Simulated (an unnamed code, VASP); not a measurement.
# NbP2: VASP beside the unnamed code

The input POSCAR:

```
NbP2
1.0
    0.0000000000      3.5114726301      3.5114726301
    3.5114726301      0.0000000000      3.5114726301
    3.5114726301      3.5114726301      0.0000000000
Nb P
2 4
Direct
    0.5000000000      0.5000000000      0.5000000000
    0.7500000000      0.7500000000      0.7500000000
    0.1250000000      0.1250000000      0.1250000000
    0.6250000000      0.1250000000      0.1250000000
    0.1250000000      0.1250000000      0.6250000000
    0.1250000000      0.6250000000      0.1250000000
```

File INCAR.step1:

```
SYSTEM = NbP2
ALGO     = Normal         ! electronic algorithm
EDIFF    = 1E-4           ! SCF threshold, eV
ENCUT    = 600            ! plane-wave cutoff, eV
GGA      = PE             ! functional
ISMEAR   = 0              ! smearing method
LASPH    = .TRUE.         ! aspherical terms in the spheres
LCHARG   = .FALSE.        ! write CHGCAR
LREAL    = .FALSE.        ! projectors in reciprocal space
LWAVE    = .TRUE.         ! write WAVECAR
NELM     = 60             ! most SCF steps
PREC     = Accurate       ! precision mode
SIGMA    = 0.1            ! smearing width, eV
```

The input INCAR.step2:

```
SYSTEM = NbP2
ALGO     = Normal         ! electronic algorithm
EDIFF    = 1E-7           ! SCF threshold, eV
EDIFFG   = -0.01          ! ionic threshold
ENCUT    = 600            ! plane-wave cutoff, eV
IBRION   = 2              ! ionic algorithm
ISIF     = 3              ! what is computed and relaxed
ISMEAR   = 0              ! smearing method
ISTART   = 1            
LASPH    = .TRUE.         ! aspherical terms in the spheres
LCHARG   = .FALSE.        ! write CHGCAR
LMIXTAU  = .TRUE.       
LREAL    = .FALSE.        ! projectors in reciprocal space
LWAVE    = .FALSE.        ! write WAVECAR
METAGGA  = R2SCAN         ! meta-GGA
NELM     = 60             ! most SCF steps
NSW      = 100            ! ionic steps
PREC     = Accurate       ! precision mode
SIGMA    = 0.1            ! smearing width, eV
```

The input KPOINTS:

```
k-points
0
G
  10 10 10
  0 0 0
```

Input for the unnamed code:

```yaml
crystal:
  lattice:
    - [0.0, 3.5114726301, 3.5114726301]
    - [3.5114726301, 0.0, 3.5114726301]
    - [3.5114726301, 3.5114726301, 0.0]
  atoms:
    - { symbol: Nb, position: [0.5, 0.5, 0.5] }
    - { symbol: Nb, position: [0.75, 0.75, 0.75] }
    - { symbol: P, position: [0.125, 0.125, 0.125] }
    - { symbol: P, position: [0.625, 0.125, 0.125] }
    - { symbol: P, position: [0.125, 0.125, 0.625] }
    - { symbol: P, position: [0.125, 0.625, 0.125] }
basis:
  ecutwfc: 500
kpoints:
  mp_grid: { grid: [10, 10, 10] }
hamiltonian:
  xc: r2scan
scf:
  occupations: { method: gaussian, width: 0.1 }
output:
  forces: true
  stress: true
  eigenvalues: true
  write_density: true
  write_potential: true
  elf: true
  volumetric_format: npy
relax:
  adjacent_minimum: "off"
  f_tol: 0.01
  max_steps: 80
  cell: { stress_tol: 0.05 }
```

Alike in both runs: task relaxation of cell and atoms; functional r2SCAN; k mesh 10 × 10 × 10; occupations gaussian, width 0.1 eV; no spin polarisation.

|  | VASP | unnamed code |
| --- | --- | --- |
| version | VASP 6.6.1 | unnamed code |
| potentials or method | VASP PAW PBE potentials, release 64 (Nb_sv, P) | scalar-relativistic, plane waves, PAW |
| plane-wave cutoff (eV) | 600 | 500 |
| valence electrons in the cell | 46 | 46 |

VASP gave:

```
gap on the k mesh at the Fermi level, each at its own relaxed structure (eV)  : none
relaxed volume (Å³/atom)                                                      : 14.56
relaxed length of the cell vector where the two differ most in proportion (Å) : 4.980
```

**Question.** What did the unnamed code give for the same quantities?

**Answer.** gap on the k mesh at the Fermi level, each at its own relaxed structure (eV): none; relaxed volume (Å³/atom): 14.56; relaxed length of the cell vector where the two differ most in proportion (Å): 4.981.

VASP's potentials were made for PBE, not for r2SCAN. A gap of «none» marks a metal or a gap that the smearing closes.

Time and hardware:

|  | VASP | unnamed code |
| --- | --- | --- |
| wall time | not given | 57 s |
| run on | 1 core | 1 thread |
| processor | Intel Xeon 6975P-C (Granite Rapids) | Arm Neoverse V2 |
| launch command | `mpirun -np 1 vasp_std > vasp.out` | `dft run input.yaml --threads 1 --pin off --max-ram 3072MiB --backend cpu --events-out ev --progress --plain --runs-dir out` |

Each run was timed once on a shared host, so it is rough. The unnamed code's time covers its whole relaxation, of 3 steps. The unnamed code was a development build.
